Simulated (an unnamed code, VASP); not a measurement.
**SbS3 in VASP and in the unnamed code**

```xyz
4
Lattice="0.0000 4.0672 4.0672 4.0672 0.0000 4.0672 4.0672 4.0672 0.0000" Properties=species:S:1:pos:R:3 pbc="T T T"
Sb    0.0000    0.0000    0.0000
S     2.0336    2.0336    2.0336
S     6.1008    6.1008    6.1008
S     4.0672    4.0672    4.0672
```

Change from the starting cell: species swapped into the K3Na type (Fm-3m, No. 225).

Alike in both runs: task relaxation of cell and atoms; functional PBE; k mesh 4 × 4 × 4; occupations gaussian, width 0.1 eV; no spin polarisation.

|  | VASP | unnamed code |
| --- | --- | --- |
| version | VASP 6.6.1 | unnamed code |
| potentials or method | VASP PAW PBE potentials, release 64 (Sb, S), cutoff 600 eV | scalar-relativistic, plane waves, PAW |
| valence electrons in the cell | 23 | 33 |

VASP gave:

```
gap on the k mesh at the Fermi level, each at its own relaxed structure (eV) : none
relaxed volume (Å³/atom)                                                     : 18.76
relaxed cell length with the largest relative difference (Å)                 : 4.734
```

Question: What did the unnamed code give for the same quantities?

Answer: gap on the k mesh at the Fermi level, each at its own relaxed structure (eV): none; relaxed volume (Å³/atom): 18.79; relaxed cell length with the largest relative difference (Å): 4.737.

A gap of «none» marks a metal or a gap that the smearing closes. VASP's potentials hold 23 valence electrons a cell and the unnamed code's 33, so a difference there can come from the potentials and not from the codes.

Spin-orbit coupling is off throughout. Noted on VASP's run: the volume moved by over 15 %.

How long it took:

|  | VASP | unnamed code |
| --- | --- | --- |
| wall time | not given | 25 s |
| run on | 1 core | 1 thread |
| processor | Intel Xeon Platinum 8488C (Sapphire Rapids) | Intel Xeon at 2.5 GHz (Skylake/Cascade Lake) |
| launch command | `mpirun -np 1 vasp_std > vasp.out` | `dft run input.yaml --threads 1 --pin off --max-ram 2560MiB --backend cpu --events-out ev --progress --plain --runs-dir out` |

Each run was timed once on a host shared with other jobs, which can slow it. The unnamed code's time covers its whole relaxation, of 8 steps. The unnamed code was a development build.
